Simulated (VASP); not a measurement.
MnH2O2, 5 atoms in the cell. It takes space group P-3m1 (No. 164, trigonal). The conventional cell has a = 3.250 Å, b = 3.250 Å, c = 4.480 Å, α = 90.00°, β = 90.00°, γ = 120.00°. Mn (site symmetry -3m) has 6 O at 2.13 Å and 6 H at 2.74 Å within 2.8 Å. Within 1.3 Å of H (site symmetry 3m) lie 1 O at 0.99 Å. O (site symmetry 3m) has 1 H at 0.99 Å within 1.3 Å. 

| Item | Value |
| --- | --- |
| Program | VASP 6.6.1 |
| Task | single point |
| Functional | r2SCAN |
| Potentials or basis | VASP PAW PBE potentials, release 64 (Mn_pv, H, O) |
| Cutoff | 660 eV |
| k mesh | 7 × 7 × 5 |
| Occupations | fermi-dirac, width 0.1 eV |
| Spin | collinear spin, ferromagnetic start |
| Starting moments | [5.2, 0.0, 0.0, 0.0, 0.0] μB |
| Hubbard terms | Mn d U = 4.0 eV |
| Dipole correction | no |
| Further INCAR settings | ALGO = Normal; EDIFF = 1e-06; NBANDS = 26 |

Potentials or basis: VASP PAW PBE potentials, release 64 (Mn_pv, H, O).

Command:

```bash
$ cat potpaw_PBE.64/Mn_pv/POTCAR potpaw_PBE.64/H/POTCAR potpaw_PBE.64/O/POTCAR > POTCAR
$ cp INCAR.step1 INCAR
$ mpirun -np 1 vasp_std > vasp.out
$ cp INCAR.step2 INCAR
$ mpirun -np 1 vasp_std > vasp.out
```

Hardware: 1 thread of Intel Xeon 8259CL, on a shared host.

Question: Estimate the wall time of this run.

Answer: It took 4.8 min on 1 thread of Intel Xeon 8259CL, on a shared host, peak memory 0.25 GiB. Counts: k points 32.
